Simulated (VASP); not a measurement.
# B17N15 (a cell with a defect) in VASP: a series of runs, part 2 of 2

VASP 6.6.1. The steps go on from the part before.

### 4 Single point, PBE

INCAR

```
PREC = Accurate ; ENCUT = 520
EDIFF = 1E-6 ; ISMEAR = -1
SIGMA = 0.01 ; LREAL = Auto
LASPH = True ; NELM = 120
ALGO = Normal ; ISIF = 2
LWAVE = False ; LCHARG = False
GGA = PE ; NBANDS = 85
GGA_COMPAT = False
```

KPOINTS

```
Automatic mesh
0
Gamma
  1 1 1
  0.25 0.25 0.25
```

POSCAR

```
B17N15
1.0
   -3.6241103800      3.6241103800     -3.6241103800
    3.6241103800      3.6241103800      3.6241103800
    3.6241103800     -3.6241103800     -3.6241103800
B N
17 15
Direct
   -0.0013537118      0.0030933310      0.0012234078
   -0.0019565378      0.2503897090      0.7482484822
    0.0022351053      0.5048939430      0.5030062501
    0.0028340928      0.7527920773      0.2506455047
    0.2504514461      0.0004218876      0.7454740004
    0.2344959038      0.2504583761      0.4907370243
    0.2459659194      0.4977008799      0.2485407992
    0.2531099553      0.7486024329      0.0012240757
    0.5005080385     -0.0155162338      0.4907233649
    0.5003840791      0.2503256974      0.2176598882
    0.5004110724      0.5003393666     -0.0045755437
    0.5004299986      0.7480235543      0.7482609924
    0.7477599231     -0.0040911360      0.2485291400
    0.7503817055      0.2503822454     -0.0045261853
    0.7664488596      0.5163844274      0.7567025958
    0.7548980701      0.7521590674      0.5030054740
    0.5004058994      0.2504011354      0.5360775813
   -0.0084968151     -0.0023976345      0.2451269840
   -0.0009554494      0.2503848788     -0.0001690218
    0.0093681168      0.5065313663      0.7540518975
    0.0017923761      0.7517602263      0.5012138483
    0.2520013866      0.0019934705      0.0041400507
    0.2484177175      0.2503807806      0.7528620513
    0.2443000068      0.5032196150      0.4979517557
    0.2476441928      0.7414605191      0.2451275353
    0.5004161710     -0.0015987162      0.7528529690
    0.5003961194      0.4987374050      0.2525756304
    0.5004132953      0.7490123083     -0.0001474671
    0.7532425166     -0.0057728448      0.4979163009
    0.7488255631      0.2503932606      0.2525796389
    0.7524138629      0.5023758709      0.0048289095
    0.7565500221      0.7593198100      0.7540659377
```

Potentials or basis: VASP PAW PBE potentials, release 64 (B, N).

The run is started by

```
cat potpaw_PBE.64/B/POTCAR potpaw_PBE.64/N/POTCAR > POTCAR
mpirun -np 1 vasp_std > vasp.out
```

OUTCAR:

```text
PREC = Accurate
   ENCUT = 520
   EDIFF = 1E-6
   ISMEAR = -1
   LREAL = Auto
   LASPH = True
   NELM = 120
   ISIF = 2
   GGA = PE

 ion  position               nearest neighbor table
   1  0.999  0.003  0.001-  32 1.53  19 1.55  18 1.56  22 1.59
   2  0.998  0.250  0.748-  23 1.56  20 1.57  29 1.57  19 1.58
   3  0.002  0.505  0.503-  24 1.53  21 1.55  20 1.56  30 1.59
   4  0.003  0.753  0.251-  31 1.56  25 1.57  18 1.57  21 1.58
   5  0.250  0.000  0.745-  21 1.55  23 1.56  26 1.56  22 1.62
   6  0.234  0.250  0.491-  24 1.55  18 1.55  17 1.60  23 1.62
[... 24 lines left out ...]
  31  0.752  0.502  0.005-  11 1.56  14 1.56   4 1.56  15 1.62
  32  0.757  0.759  0.754-   1 1.53  15 1.55  16 1.56  12 1.57

  LATTYP: Found a body centered cubic cell.
 ALAT       =     7.2482207600

  Lattice vectors:

 A1 = (  -3.6241103800,   3.6241103800,  -3.6241103800)
 A2 = (   3.6241103800,   3.6241103800,   3.6241103800)
 A3 = (   3.6241103800,  -3.6241103800,  -3.6241103800)

Analysis of symmetry for initial positions (statically):
=====================================================================
 Subroutine PRICEL returns:
 Original cell was already a primitive cell.

 Routine SETGRP: Setting up the symmetry group for a
 body centered cubic supercell.

 Subroutine GETGRP returns: Found  1 space group operations
 (whereof  1 operations were pure point group operations)
 out of a pool of 48 trial point group operations.

The static configuration has the point symmetry C_1 .

Analysis of symmetry for dynamics (positions and initial velocities):
=====================================================================
 Subroutine PRICEL returns:
 Original cell was already a primitive cell.

 Routine SETGRP: Setting up the symmetry group for a
 body centered cubic supercell.

 Subroutine GETGRP returns: Found  1 space group operations
[... 156 lines left out ...]
   IALGO  =     38    algorithm
   IMIX   =      4    mixing-type and parameters
     AMIX     =   0.40;   BMIX     =  1.00
     AMIX_MAG =   1.60;   BMIX_MAG =  1.00
  volume/ion in A,a.u.               =       5.95        40.15
  Fermi-wavevector in a.u.,A,eV,Ry     =   1.426626  2.695933 27.691434  2.035263
  Thomas-Fermi vector in A             =   2.546883
   LORBIT       =      0    0 simple, 1 ext, 2 COOP (PROOUT), +10 PAW based schemes
   GGA     = PE    functional components
[... 5 lines left out ...]
 non-spin polarized calculation
  energy-cutoff  :      520.00
  volume of cell :      190.40
 maximum number of plane-waves:      5072
 NGX is ok and might be reduce to    48

 number of electron     126.0000006 magnetization

 Free energy of the ion-electron system (eV)
  ---------------------------------------------------
  ext. energy  EPLUGINS =         0.00000000
  ---------------------------------------------------
  free energy    TOTEN  =      -269.15178857 eV

  energy without entropy =     -269.15178857  energy(sigma->0) =     -269.15178857

 E-fermi :   8.4615     XC(G=0): -12.7639

 val. band max:        8.2010378484   @ k =   0.2500   0.2500   0.2500
 cond. band min:       9.3405174263   @ k =   0.2500   0.2500   0.2500
 fundamental gap:      1.1394795778
 Fermi energy:         8.4614965800

 k-point     1 :       0.2500    0.2500    0.2500
  band No.  band energies     occupation
      1     -11.7192      2.00000
      2     -11.5615      2.00000
      3     -11.5613      2.00000
      4     -10.9419      2.00000
      5      -8.6062      2.00000
      6      -8.6052      2.00000
[... 67 lines left out ...]
     74      15.2682      0.00000
     75      15.2700      0.00000
 [bands above 75 left out]

------------------------ aborting loop because EDIFF is reached ----------------------------------------

  FORCE on cell =-STRESS in cart. coord.  units (eV):
  Direction    XX          YY          ZZ          XY          YZ          ZX
  --------------------------------------------------------------------------------------
  -------------------------------------------------------------------------------------
  Total       12.0428391     12.0289440     12.0299193      3.2991242     -3.3093502      3.3073889
  in kB      101.3386757    101.2217511    101.2299576     27.7616329    -27.8476829     27.8311793
  external PRESSURE =     101.2634615 kB  Pullay stress =       0.0000000 kB

 VOLUME and BASIS-vectors are now :
 -----------------------------------------------------------------------------
  energy-cutoff  :      520.00
  volume of cell :      190.40
      direct lattice vectors                 reciprocal lattice vectors
    -3.624110380  3.624110380 -3.624110380     0.000000000  0.137964893 -0.137964893
     3.624110380  3.624110380  3.624110380     0.137964893  0.137964893  0.000000000
     3.624110380 -3.624110380 -3.624110380     0.137964893  0.000000000 -0.137964893

 POSITION                                       TOTAL-FORCE (eV/Angst)
 -----------------------------------------------------------------------------------
     -3.60356      3.62598     -3.61243        -0.007463      0.015189     -0.008252
      0.00216      1.81272     -5.42131        -0.000823      0.000648     -0.002544
      3.64464      0.01494     -0.00126        -0.005877     -0.015850      0.017905
      3.62630      1.83011      1.80956        -0.001505     -0.003248      0.001984
      1.79555     -1.79249     -3.60781         0.012403     -0.006105     -0.011836
      1.83633     -0.02096     -1.72064         0.006235     -0.017869      0.018087
[... 24 lines left out ...]
     -0.88866      4.53000     -0.92367        -0.002126      0.010599      0.001557
      2.74286      2.76086     -2.72278        -0.006096     -0.012805     -0.003166
 -----------------------------------------------------------------------------------
    total drift:                                0.003662     -0.002618     -0.004646

  FREE ENERGIE OF THE ION-ELECTRON SYSTEM (eV)
  ---------------------------------------------------
  free  energy   TOTEN  =      -269.1517885659 eV

  energy  without entropy=     -269.1517885659  energy(sigma->0) =     -269.15178857
```

OSZICAR:

```text
N       E                     dE             d eps       ncg     rms          rms(c)
DAV:   1     0.526326339212E+03    0.52633E+03   -0.67172E+04   170   0.145E+03
DAV:   2    -0.248477287428E+03   -0.77480E+03   -0.74267E+03   215   0.329E+02
DAV:   3    -0.284979432031E+03   -0.36502E+02   -0.36185E+02   204   0.718E+01
DAV:   4    -0.285421024926E+03   -0.44159E+00   -0.44080E+00   204   0.807E+00
DAV:   5    -0.285428620217E+03   -0.75953E-02   -0.75906E-02   204   0.961E-01    0.268E+01
DAV:   6    -0.270929490205E+03    0.14499E+02   -0.39433E+01   204   0.195E+01    0.130E+01
DAV:   7    -0.269392954046E+03    0.15365E+01   -0.30460E+00   196   0.653E+00    0.748E+00
DAV:   8    -0.269150311250E+03    0.24264E+00   -0.72617E-01   204   0.301E+00    0.113E+00
DAV:   9    -0.269149683002E+03    0.62825E-03   -0.39349E-02   204   0.794E-01    0.458E-01
DAV:  10    -0.269151668109E+03   -0.19851E-02   -0.65741E-03   196   0.289E-01    0.128E-01
DAV:  11    -0.269151725410E+03   -0.57301E-04   -0.10837E-03   204   0.120E-01    0.409E-02
DAV:  12    -0.269151777291E+03   -0.51881E-04   -0.12708E-04   204   0.482E-02    0.205E-02
DAV:  13    -0.269151785951E+03   -0.86605E-05   -0.11280E-05   212   0.138E-02    0.770E-03
DAV:  14    -0.269151788042E+03   -0.20905E-05   -0.22263E-06   140   0.677E-03    0.283E-03
DAV:  15    -0.269151788566E+03   -0.52413E-06   -0.61101E-07   124   0.300E-03
   1 F= -.26915179E+03 E0= -.26915179E+03  d E =-.445576E-11
```

It took 95 s on 1 thread of Intel Xeon 8481C, shared host; peak memory 0.32 GiB.

Results:

- Free energy: -269.1518 eV
- Pressure: 10.1 GPa
- Largest force: 0.029 eV/Å
- Band gap on the k mesh: 1.14 eV

Forces in eV/Å, atoms in the order of the input:
```
B   -0.007  0.015 -0.008
B   -0.001  0.001 -0.003
B   -0.006 -0.016  0.018
B   -0.002 -0.003  0.002
B    0.012 -0.006 -0.012
B    0.006 -0.018  0.018
B   -0.017  0.006 -0.007
B    0.009  0.018  0.007
B   -0.020 -0.020 -0.005
B    0.012 -0.002 -0.009
B    0.008 -0.013 -0.015
B    0.001  0.000  0.000
B    0.012  0.005  0.019
B    0.011 -0.008 -0.005
B    0.008  0.008 -0.001
B   -0.018 -0.013  0.006
B   -0.005  0.015 -0.002
N    0.002  0.009 -0.018
N    0.002  0.001 -0.006
N    0.002 -0.017  0.005
N   -0.002 -0.003  0.002
N   -0.016 -0.019  0.008
N   -0.006  0.010  0.013
N   -0.010  0.000 -0.015
N    0.019  0.008 -0.003
N   -0.011  0.009  0.004
N    0.015  0.019  0.013
N    0.003  0.005  0.001
N    0.021  0.001  0.009
N   -0.015  0.012 -0.015
N   -0.002  0.011  0.002
N   -0.006 -0.013 -0.003
```

Caveat: the k points lie up to 1.23 Å⁻¹ apart, too coarse for converged energies, forces and pressures.
